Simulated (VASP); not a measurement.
Si:

```
CELL_PARAMETERS angstrom
2.52700 0.00000 0.00000
-1.26350 2.18845 0.00000
0.00000 0.00000 2.37300
ATOMIC_POSITIONS crystal
Si 0.00000 0.00000 0.00000
```

This isn't the form of Si at room conditions, which is diamond.

```yaml
Program: VASP 6.6.1
Task: relaxation of cell and atoms
Functional: PBE
Potentials_or_basis: VASP PAW PBE potentials, release 64 (Si)
Cutoff: 500 eV
k_mesh: 12 × 12 × 12
Occupations: methfessel-paxton, width 0.05 eV
Spin: no spin polarisation
```

At the start: pressure 20.5 GPa; volume 13.12 Å³/atom.

Problem. Where does the relaxation end?

Solution. Over 7 steps the energy falls by 116.1 meV/atom and the volume is 15.07 Å³/atom (+14.9 %); space group P6/mmm (No. 191, to 0.1 Å) before and after.

Step by step:
| step | energy change (eV) | largest force (eV/Å) | pressure (GPa) | volume (Å³) |
| --- | --- | --- | --- | --- |
| 1 | 0.0000 | 0.0000 | 20.52 | 13.12 |
| 2 | -0.0722 | 0.0000 | -7.87 | 16.58 |
| 3 | -0.1161 | 0.0000 | -0.16 | 15.09 |
| 4 | -0.1161 | 0.0000 | 0.14 | 15.05 |
| 5 | -0.1161 | 0.0000 | 0.18 | 15.04 |
| 6 | -0.1161 | 0.0000 | 0.17 | 15.05 |
| 7 | -0.1161 | 0.0000 | -0.04 | 15.07 |

Final structure:
```
Si
1.0
     2.62918    0.00000    0.00000
    -1.31459    2.27694    0.00000
     0.00000    0.00000    2.51794
Si
1
Direct
  0.00000 0.00000 0.00000
```

The PBE cell relaxation behind this took 21 s of wall time on one MPI rank of Intel Xeon Platinum 8259CL (Skylake/Cascade Lake). Command: `mpirun -np 1 vasp_std > vasp.out`. The host was shared with other jobs, which can slow a run.
